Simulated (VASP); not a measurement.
# Ba (Im-3m) in VASP: single point with r2SCAN

Aim: the single point of Ba with r2SCAN.

Program: VASP 6.6.1. These are calculated values, not measurements. Logs are shortened: lines on timing, memory, paths and dates and some standing lists are left out, and cuts for length are marked.

## (1) The cell of the first run

Symmetry: Im-3m, No. 229, cubic system. Conventional cell: a = 5.013 Å, b = 5.013 Å, c = 5.013 Å, α = 90.00°, β = 90.00°, γ = 90.00°. Within 5.7 Å of Ba (site symmetry m-3m) lie 14 Ba at 4.34 to 5.01 Å.

## (2) Single point, r2SCAN

Input file POSCAR:

```
Ba
1.0
   -2.5065000000      2.5065000000      2.5065000000
    2.5065000000     -2.5065000000      2.5065000000
    2.5065000000      2.5065000000     -2.5065000000
Ba
1
Direct
    0.0000000000      0.0000000000      0.0000000000
```

Input file INCAR.step1:

```
SYSTEM = Ba
PREC     = Accurate       ! precision mode
ENCUT    = 550            ! plane-wave cutoff, eV
ISMEAR   = 0              ! smearing method
SIGMA    = 0.1            ! smearing width, eV
LREAL    = .False.        ! projectors in reciprocal space
LASPH    = .True.         ! aspherical terms in the spheres
NELM     = 120            ! most SCF steps
NBANDS   = 11             ! bands
GGA      = PE             ! functional
ALGO     = Normal         ! electronic algorithm
EDIFF    = 1E-5           ! SCF threshold, eV
LWAVE    = .True.         ! write WAVECAR
LCHARG   = .False.        ! write CHGCAR
GGA_COMPAT= .False.
```

Input file INCAR.step2:

```
SYSTEM = Ba
PREC     = Accurate       ! precision mode
ENCUT    = 550            ! plane-wave cutoff, eV
EDIFF    = 1E-6           ! SCF threshold, eV
ISMEAR   = 0              ! smearing method
SIGMA    = 0.1            ! smearing width, eV
LREAL    = .False.        ! projectors in reciprocal space
LASPH    = .True.         ! aspherical terms in the spheres
NELM     = 120            ! most SCF steps
ALGO     = Normal         ! electronic algorithm
ISIF     = 2              ! what is computed and relaxed
LWAVE    = .False.        ! write WAVECAR
LCHARG   = .False.        ! write CHGCAR
METAGGA  = R2SCAN         ! meta-GGA
LMIXTAU  = .True.       
NBANDS   = 11             ! bands
ISTART   = 1            
GGA_COMPAT= .False.
```

Input file KPOINTS:

```
regular mesh
0
Gamma
  6 6 6
  0 0 0
```

Potentials or basis: VASP PAW PBE potentials, release 64 (Ba_sv).

Started as:

```
> cat potpaw_PBE.64/Ba_sv/POTCAR > POTCAR
> cp INCAR.step1 INCAR
> mpirun -np 1 vasp_std > vasp.out
> cp INCAR.step2 INCAR
> mpirun -np 1 vasp_std > vasp.out
```

OUTCAR:

```text
SYSTEM = Ba
   PREC = Accurate
   ENCUT = 550
   EDIFF = 1E-6
   ISMEAR = 0
   LREAL = .False.
   LASPH = .True.
   NELM = 120
   ISIF = 2
   METAGGA = R2SCAN
   ISTART = 1

 ion  position               nearest neighbor table
   1  0.000  0.000  0.000-

  LATTYP: Found a body centered cubic cell.
 ALAT       =     5.0130000000

  Lattice vectors:

 A1 = (  -2.5065000000,   2.5065000000,   2.5065000000)
 A2 = (   2.5065000000,  -2.5065000000,   2.5065000000)
 A3 = (   2.5065000000,   2.5065000000,  -2.5065000000)

Analysis of symmetry for initial positions (statically):
=====================================================================
 Subroutine PRICEL returns:
 Original cell was already a primitive cell.

 Routine SETGRP: Setting up the symmetry group for a
 body centered cubic supercell.

 Subroutine GETGRP returns: Found 48 space group operations
 (whereof 48 operations were pure point group operations)
 out of a pool of 48 trial point group operations.

The static configuration has the point symmetry O_h .

Analysis of symmetry for dynamics (positions and initial velocities):
=====================================================================
 Subroutine PRICEL returns:
 Original cell was already a primitive cell.

 Routine SETGRP: Setting up the symmetry group for a
 body centered cubic supercell.

 Subroutine GETGRP returns: Found 48 space group operations
 (whereof 48 operations were pure point group operations)
 out of a pool of 48 trial point group operations.

The dynamic configuration has the point symmetry O_h .

 Subroutine INISYM returns: Found 48 space group operations
 (whereof 48 operations are pure point group operations),
 and found     1 'primitive' translations

----------------------------------------------------------------------------------------

                                     Primitive cell

  volume of cell :      62.9888

  direct lattice vectors                    reciprocal lattice vectors
    -2.506500000  2.506500000  2.506500000     0.000000000  0.199481348  0.199481348
     2.506500000 -2.506500000  2.506500000     0.199481348  0.000000000  0.199481348
     2.506500000  2.506500000 -2.506500000     0.199481348  0.199481348  0.000000000

  length of vectors
     4.341385349  4.341385349  4.341385349     0.282109228  0.282109228  0.282109228

  position of ions in fractional coordinates (direct lattice)
[... 72 lines left out ...]
   IBRION =     -1    ionic relax: 0-MD 1-quasi-New 2-CG
   NFREE  =      0    steps in history (QN), initial steepest desc. (CG)
   ISIF   =      2    stress and relaxation
   ISYM   =      2    0-nonsym 1-usesym 2-fastsym
   POTIM  = 0.5000    time-step for ionic-motion
   TEBEG  =    0.0;   TEEND  =   0.0 temperature during run
   PSTRESS=    0.0 pullay stress
   NELECT =      10.0000    total number of electrons
   NUPDOWN=      -1.0000    fix difference up-down
   EMIN   =  10.00;   EMAX   =-10.00  energy-range for DOS
   EFERMI =   0.00;   METHOD = LEGACY
   ISMEAR =     0;   SIGMA  =   0.10  broadening in eV -4-tet -1-fermi 0-gaus
   EFERMI_NEDOS =   21; number of points for ismear=-14 and -15
   IALGO  =     38    algorithm
   IMIX   =      4    mixing-type and parameters
     AMIX     =   0.40;   BMIX     =  1.00
     AMIX_MAG =   1.60;   BMIX_MAG =  1.00
  volume/ion in A,a.u.               =      62.99       425.07
  Fermi-wavevector in a.u.,A,eV,Ry     =   0.886449  1.675146 10.691349  0.785792
  Thomas-Fermi vector in A             =   2.007617
   LORBIT       =      0    0 simple, 1 ext, 2 COOP (PROOUT), +10 PAW based schemes
   METAGGA = R2SCAN    functional components
   LHFCALC =     F    Hartree Fock is set to
   AEXX    =    0.0000 exact exchange contribution
   IVDW    =     0    specifies the selected vdW correction
   LEPSILON=     F    determine dielectric tensor
   LRPA    =     F    only Hartree local field effects (RPA)
 non-spin polarized calculation
 Gauss-broadening in eV      SIGMA  =   0.10
  energy-cutoff  :      550.00
  volume of cell :       62.99
 maximum number of plane-waves:      1878
 NGX is ok and might be reduce to    36

 number of electron      10.0000001 magnetization

 Free energy of the ion-electron system (eV)
  ---------------------------------------------------
  ext. energy  EPLUGINS =         0.00000000
  ---------------------------------------------------
  free energy    TOTEN  =       -26.43128664 eV

  energy without entropy =      -26.42516444  energy(sigma->0) =      -26.42822554

 E-fermi :   1.7666     XC(G=0):  -7.8290

 val. band max:        1.7315610860   @ k =  -0.3333   0.3333   0.3333
 cond. band min:       1.8343180314   @ k =   0.3333   0.1667   0.1667
 fundamental gap:      0.1027569455
 Fermi energy:         1.7666335644

 k-point     1 :       0.0000    0.0000    0.0000
  band No.  band energies     occupation
      1     -28.1922      2.00000
      2     -12.7228      2.00000
      3     -12.7228      2.00000
      4     -12.7228      2.00000
      5      -1.1531      2.00000
      6       3.8674      0.00000
      7       3.8674      0.00000
      8       3.8674      0.00000
      9       5.2073      0.00000
     10       5.2073      0.00000
     11       9.0196      0.00000
[... 197 lines left out ...]
 k-point    16 :       0.5000    0.5000    0.5000
  band No.  band energies     occupation
      1     -28.1118      2.00000
      2     -13.0431      2.00000
      3     -13.0431      2.00000
      4     -13.0431      2.00000
      5       1.0990      2.00000
      6       1.0990      2.00000
      7       6.4350      0.00000
      8       6.4350      0.00000
      9       6.4350      0.00000
     10       6.7919      0.00000
     11       6.7920      0.00000

------------------------ aborting loop because EDIFF is reached ----------------------------------------

  FORCE on cell =-STRESS in cart. coord.  units (eV):
  Direction    XX          YY          ZZ          XY          YZ          ZX
  --------------------------------------------------------------------------------------
  -------------------------------------------------------------------------------------
  Total        0.1696524      0.1696524      0.1696524      0.0000000      0.0000000     -0.0000000
  in kB        4.3152653      4.3152653      4.3152653      0.0000000      0.0000000     -0.0000000
  external PRESSURE =       4.3152653 kB  Pullay stress =       0.0000000 kB

 VOLUME and BASIS-vectors are now :
 -----------------------------------------------------------------------------
  energy-cutoff  :      550.00
  volume of cell :       62.99
      direct lattice vectors                 reciprocal lattice vectors
    -2.506500000  2.506500000  2.506500000     0.000000000  0.199481348  0.199481348
     2.506500000 -2.506500000  2.506500000     0.199481348  0.000000000  0.199481348
     2.506500000  2.506500000 -2.506500000     0.199481348  0.199481348  0.000000000

 POSITION                                       TOTAL-FORCE (eV/Angst)
 -----------------------------------------------------------------------------------
      0.00000      0.00000      0.00000         0.000000      0.000000     -0.000000
 -----------------------------------------------------------------------------------
    total drift:                               -0.000000      0.000000      0.000000

  FREE ENERGIE OF THE ION-ELECTRON SYSTEM (eV)
  ---------------------------------------------------
  free  energy   TOTEN  =       -26.4312866434 eV

  energy  without entropy=      -26.4251644418  energy(sigma->0) =      -26.42822554
```

OUTCAR.step1:

```text
SYSTEM = Ba
   PREC = Accurate
   ENCUT = 550
   ISMEAR = 0
   LREAL = .False.
   LASPH = .True.
   NELM = 120
[... 430 lines left out ...]
 -----------------------------------------------------------------------------------
      0.00000      0.00000      0.00000        -0.000000     -0.000000      0.000000
 -----------------------------------------------------------------------------------
    total drift:                               -0.000000      0.000000      0.000000

  FREE ENERGIE OF THE ION-ELECTRON SYSTEM (eV)
  ---------------------------------------------------
  free  energy   TOTEN  =        -1.9035275508 eV

  energy  without entropy=       -1.8949607549  energy(sigma->0) =       -1.89924415
```

Wall time 44 s (1 thread of Intel Xeon 8481C, shared host); peak memory 0.21 GiB.

What came out:

* Free energy: -26.4313 eV
* Pressure: 0.4 GPa
* Band gap on the k mesh: zero (bands 5 and 6 overlap by 0.87 eV)

Caveat: the PAW data sets were made with another functional, which shifts forces and pressure a little; spin-orbit coupling is left out, which moves the levels of the heavy elements.

The gap in the log of VASP goes by the Fermi energy; the results here count the filled bands.